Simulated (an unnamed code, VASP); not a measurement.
# Two plane-wave programs on HfS2N2

```
Hf S N
1.0
     3.51289    0.00000    0.00000
    -1.75645    3.04225    0.00000
     0.00000    0.00000   21.64000
Hf S N
1 2 2
Direct
  0.00000 0.00000 0.25739
  0.33333 0.66667 0.32994
  0.33333 0.66667 0.18484
  0.83333 0.00000 0.46396
  0.83333 0.00000 0.51479
```

Alike in both runs: task single point; functional PBE; dispersion D3(BJ); k mesh 9 × 9 × 1; occupations gaussian, width 0.05 eV; no spin polarisation.

|  | VASP | unnamed code |
| --- | --- | --- |
| version | VASP 6.6.1 | unnamed code |
| potentials or method | VASP PAW PBE potentials, release 64 (Hf_pv, S, N), cutoff 520 eV | scalar-relativistic, plane waves, PAW |
| valence electrons in the cell | 32 | 48 |

|  | VASP | unnamed code | unnamed code less VASP |
| --- | --- | --- | --- |
| gap on the k mesh at the Fermi level (eV) | 1.06 | 1.05 | -0.010 |
| least direct gap on the mesh (eV) | 1.41 | 1.40 | -0.013 |
| rms of the force components (eV/Å) | 0.765 | 0.112 | -0.6534 |

Atom by atom the forces differ by 0.658 eV/Å (rms over components). One of these differences is far larger than is usual between the two programs; its cause wasn't traced. VASP's potentials hold 32 valence electrons a cell and the unnamed code's 48, so a difference there can come from the potentials and not from the codes.

Neither program's run includes spin-orbit coupling. Noted on VASP's run: the standard files for N, O and F lose accuracy on very short bonds.

Run times:

|  | VASP | unnamed code |
| --- | --- | --- |
| wall time | not given | 19 s |
| run on | 1 core | 1 thread |
| processor | Intel Xeon 6975P-C (Granite Rapids) | Intel Xeon 6975P-C (Granite Rapids) |
| launch command | `mpirun -np 1 vasp_std > vasp.out` | `dft run input.yaml --threads 1 --pin off --max-ram 3072MiB --backend cpu --events-out ev --progress --plain --runs-dir out` |

Each time is that of a single run on a host shared with other jobs, which can slow it. A time includes anything else that the run computed. The unnamed code was a development build. These times show the scale of the cost.
